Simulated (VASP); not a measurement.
# SiHC (P6_3mc) in VASP: notebook, part 2 of 2

VASP 6.6.1.

**5. Relaxation of cell and atoms, PBE**

This run uses another cell than the first one, of 10.96 Å³/atom.

INCAR

```
  ALGO = Normal
  EDIFF = 1E-7
  EDIFFG = -0.04
  ENCUT = 600
  GGA = PE
  GGA_COMPAT = False
  IBRION = 2
  ISIF = 3
  ISMEAR = 0
  LASPH = True
  LCHARG = False
  LREAL = False
  LWAVE = False
  NELM = 120
  NELMIN = 4
  NSW = 90
  PREC = Accurate
  SIGMA = 0.1
```

KPOINTS

```
k-points
0
Gamma
  6 6 2
```

POSCAR

```
SiHC
1.0
    2.8521895100      0.0000000000      0.0000000000
   -1.4260947600      2.4700685700      0.0000000000
    0.0000000000      0.0000000000      9.3383808400
Si H C
2 2 2
Direct
    0.0000000000      0.0000000000      0.0008180000
    0.0000000000      0.0000000000      0.5008180000
    0.6666666700      0.3333333300      0.7444689900
    0.3333333300      0.6666666700      0.2444689900
    0.6666666700      0.3333333300      0.0993530000
    0.3333333300      0.6666666700      0.5993530000
```

Started as:

```console
> cat potpaw_PBE.64/Si/POTCAR potpaw_PBE.64/H/POTCAR potpaw_PBE.64/C/POTCAR > POTCAR
> mpirun -np 1 vasp_std > vasp.out
```

It took 9.7 min on 1 thread of AMD EPYC 7R13, shared host; peak memory 0.18 GiB.

Results (log left out):

```
Free energy                           : -33.6749 eV
Relaxed volume                        : 9.80 Å³/atom
Relaxed cell                          : a = 3.184 Å, b = 3.184 Å, c = 6.695 Å, α = 90.00°, β = 90.00°, γ = 120.00°
Space group after relaxing (to 0.1 Å) : P6_3mc (No. 186)
Energy gained by relaxing             : 1124.1 meV/atom
Ionic steps                           : 27
Pressure after relaxing               : -0.2 GPa
Largest force after relaxing          : 0.024 eV/Å
Band gap on the k mesh                : zero (bands 9 and 10 overlap by 1.71 eV)
```

Forces on the atoms (eV/Å):
```
Si   0.000  0.000 -0.024
Si   0.000  0.000 -0.024
H    0.000  0.000  0.023
H    0.000  0.000  0.023
C    0.000  0.000  0.001
C    0.000  0.000  0.001
```

Step by step:
| step | energy change (eV) | largest force (eV/Å) | pressure (GPa) | volume (Å³) |
| --- | --- | --- | --- | --- |
| 1 | 0.0000 | 1.8469 | -1.71 | 65.79 |
| 2 | -1.5264 | 1.8971 | 3.01 | 64.49 |
| 3 | -3.3006 | 1.2091 | -0.48 | 58.20 |
| 4 | -3.7717 | 1.2838 | 3.76 | 57.48 |
| 5 | -5.0090 | 1.9542 | 2.95 | 55.26 |
| 6 | -4.7082 | 3.2219 | 0.15 | 54.26 |
| 7 | -5.0344 | 2.2124 | 2.11 | 55.07 |
| 8 | -5.1572 | 2.4312 | 0.94 | 54.96 |
| 9 | -5.2564 | 3.3290 | -0.37 | 54.65 |
| 10 | -5.2923 | 2.9303 | -0.42 | 54.77 |
| 11 | -5.5274 | 2.9054 | 0.06 | 54.70 |
| 12 | -5.8677 | 2.9598 | 3.92 | 54.43 |
| 13 | -6.1189 | 2.2645 | 4.06 | 54.70 |
| 14 | -6.5624 | 0.8514 | 3.94 | 55.49 |
| 15 | -6.5365 | 1.8716 | 0.10 | 57.03 |
| 16 | -6.6527 | 1.1774 | 2.41 | 56.34 |
| 17 | -6.7249 | 0.4277 | 1.49 | 57.00 |
| 18 | -6.7271 | 0.2497 | 1.37 | 57.14 |
| 19 | -6.7326 | 0.1906 | 0.92 | 57.35 |
| 20 | -6.7388 | 0.0813 | -0.35 | 57.96 |
| 21 | -6.7388 | 0.0804 | -0.27 | 57.92 |
| 22 | -6.7404 | 0.0623 | 0.07 | 57.91 |
| 23 | -6.7416 | 0.0786 | 0.66 | 57.89 |
| 24 | -6.7428 | 0.0801 | 0.39 | 58.10 |
| 25 | -6.7430 | 0.1263 | 0.25 | 58.21 |
| 26 | -6.7439 | 0.0945 | 0.11 | 58.39 |
| 27 | -6.7447 | 0.0244 | -0.19 | 58.80 |

Final structure:
```yaml
crystal:
  lattice:
    - [3.18436, 0.00000, 0.00000]
    - [-1.59218, 2.75773, 0.00000]
    - [0.00000, 0.00000, 6.69544]
  atoms:
    - { symbol: Si, position: [0.00000, 0.00000, 0.04880] }
    - { symbol: Si, position: [0.00000, 0.00000, 0.54880] }
    - { symbol: H, position: [0.66667, 0.33333, 0.81349] }
    - { symbol: H, position: [0.33333, 0.66667, 0.31349] }
    - { symbol: C, position: [0.66667, 0.33333, 0.98235] }
    - { symbol: C, position: [0.33333, 0.66667, 0.48235] }
```

Levels at points of the mesh, in eV from the Fermi level:
| k point | band 6 | band 7 | band 8 | band 9 | band 10 | band 11 | band 12 | band 13 |
| --- | --- | --- | --- | --- | --- | --- | --- | --- |
| (0.00, 0.00, 0.00) | -2.56 | -2.54 | -2.54 | -1.15 | 2.01 | 2.92 | 3.77 | 5.43 |
| (0.50, 0.00, 0.00) | -5.87 | -4.24 | -3.83 | -1.10 | 1.16 | 2.01 | 2.33 | 4.84 |
| (0.00, 0.00, 0.50) | -2.55 | -2.55 | -2.55 | 1.00 | 1.00 | 3.13 | 3.13 | 5.51 |
| (0.50, 0.00, 0.50) | -6.03 | -4.04 | -4.04 | -0.71 | -0.71 | 2.54 | 2.54 | 5.28 |

Caveat: the k points lie up to 0.47 Å⁻¹ apart in the final cell, too coarse for converged energies and pressures of a metal; a cell axis changed by over 15 % at a fixed basis, so the end point is rough.

**6. Single point, PBE, collinear spin**

This run uses another cell than the first one, of 10.96 Å³/atom.

INCAR

```
SYSTEM = SiHC
PREC     = Accurate       ! precision mode
ENCUT    = 600            ! plane-wave cutoff, eV
EDIFF    = 1E-6           ! SCF threshold, eV
ISMEAR   = 0              ! smearing method
SIGMA    = 0.1            ! smearing width, eV
LREAL    = .False.        ! projectors in reciprocal space
LASPH    = .True.         ! aspherical terms in the spheres
NELM     = 200            ! most SCF steps
ALGO     = Normal         ! electronic algorithm
ISIF     = 2              ! what is computed and relaxed
LWAVE    = .False.        ! write WAVECAR
LCHARG   = .False.        ! write CHGCAR
ISPIN    = 2              ! spin polarisation
MAGMOM   = 0 0 0 0 1 1    ! initial moments
LORBIT   = 11             ! projections on sites
GGA      = PE             ! functional
NBANDS   = 22             ! bands
GGA_COMPAT= .False.
```

KPOINTS

```
Automatic mesh
0
Gamma
  6 6 2
  0 0 0
```

POSCAR is that of step 5.

Potentials or basis: VASP PAW PBE potentials, release 64 (Si, H, C).

Started as:

```console
> cat potpaw_PBE.64/Si/POTCAR potpaw_PBE.64/H/POTCAR potpaw_PBE.64/C/POTCAR > POTCAR
> mpirun -np 1 vasp_std > vasp.out
```

Run time: 91 s. Hardware: 1 thread of AMD EPYC 7R13, shared host; peak memory 0.21 GiB.

Results (log left out):

```
Free energy                                           : -26.9431 eV
Pressure                                              : -1.5 GPa
Largest force                                         : 1.993 eV/Å
Net moment                                            : 0.85 μB per cell
Site moments                                          : Si +0.04; H +0.06; C +0.12 μB
Valence electrons inside the program's atomic spheres : Si 1.63; H 0.36; C 2.37
```

Forces in eV/Å, atoms in the order of the input:
```
Si   0.000  0.000  1.993
Si   0.000  0.000  1.993
H    0.000  0.000 -0.207
H    0.000  0.000 -0.207
C    0.000  0.000 -1.786
C    0.000  0.000 -1.786
```

Stress tensor (GPa, compression positive):
```
  8.51   0.00   0.00
  0.00   8.51   0.00
  0.00   0.00 -21.58
```

Levels at points of the mesh, in eV from the Fermi level:
Spin up:
```
           k point  band 8  band 9  band 10  band 11  band 12  band 13
(0.00, 0.00, 0.00)    0.54    0.54     0.54     1.82     5.40     9.11
(0.50, 0.00, 0.00)   -1.49   -1.46    -0.54     1.07     1.17     3.70
(0.00, 0.00, 0.50)    0.54    0.54     0.54     4.14     4.14     9.13
(0.50, 0.00, 0.50)   -1.48   -1.40    -1.40     1.60     1.60     3.77
```
Spin down:
```
           k point  band 5  band 6  band 7  band 8  band 9  band 10  band 11  band 12
(0.00, 0.00, 0.00)   -3.75    0.82    0.83    0.83    0.83     0.83     2.24     5.85
(0.50, 0.00, 0.00)   -2.88   -2.17   -1.32   -1.24   -1.21    -0.28     1.37     1.58
(0.00, 0.00, 0.50)   -1.75   -1.75    0.83    0.83    0.83     0.83     4.57     4.57
(0.50, 0.00, 0.50)   -2.47   -2.47   -1.23   -1.23   -1.10    -1.10     1.97     1.97
```

Caveat: the k points lie up to 0.42 Å⁻¹ apart; forces of over 1 eV/Å act on the atoms, so gaps and moduli don't describe the material at rest.

**7. The runs side by side**

| task | spin | cell | k mesh | gap on the mesh (eV) | pressure (GPa) | largest force (eV/Å) |
| --- | --- | --- | --- | --- | --- | --- |
| single point | off | a = 3.185, b = 3.185, c = 6.690 Å, angles 90.0, 90.0, 120.0°, 6 atoms, atomic positions A | 6 × 6 × 2 | none | -0.1 | 0.04 |
| single point | off | a = 2.852, b = 2.852, c = 9.338 Å, angles 90.0, 90.0, 120.0°, 6 atoms, atomic positions B | 6 × 6 × 2 | none | -1.7 | 1.84 |
| single point | off | a = 3.129, b = 3.129, c = 7.350 Å, angles 90.0, 90.0, 120.0°, 6 atoms, atomic positions C | 6 × 6 × 4 | none | 0.1 | 0.02 |
| relaxation of cell and atoms | off | relaxed from a = 2.852, b = 2.852, c = 9.338 Å, angles 90.0, 90.0, 120.0°, 6 atoms, atomic positions B | 6 × 6 × 2 | none | -0.2 | 0.02 |
| single point | collinear | a = 2.852, b = 2.852, c = 9.338 Å, angles 90.0, 90.0, 120.0°, 6 atoms, atomic positions B | 6 × 6 × 2 | none | -1.5 | 1.99 |

Alike in all rows: level PBE; potentials or basis VASP PAW PBE potentials, release 64 (Si, H, C); cutoff (eV) 600; smearing gaussian 0.1 eV.

Caveats: all runs use coarse meshes; forces of over 1 eV/Å act on the atoms, so gaps and moduli don't describe the material at rest (at least some runs); a cell axis changed by over 15 % at a fixed basis, so the end point is rough (at least some runs).

Total energies depend on the potentials used, so only differences within one code and one set of settings carry meaning.
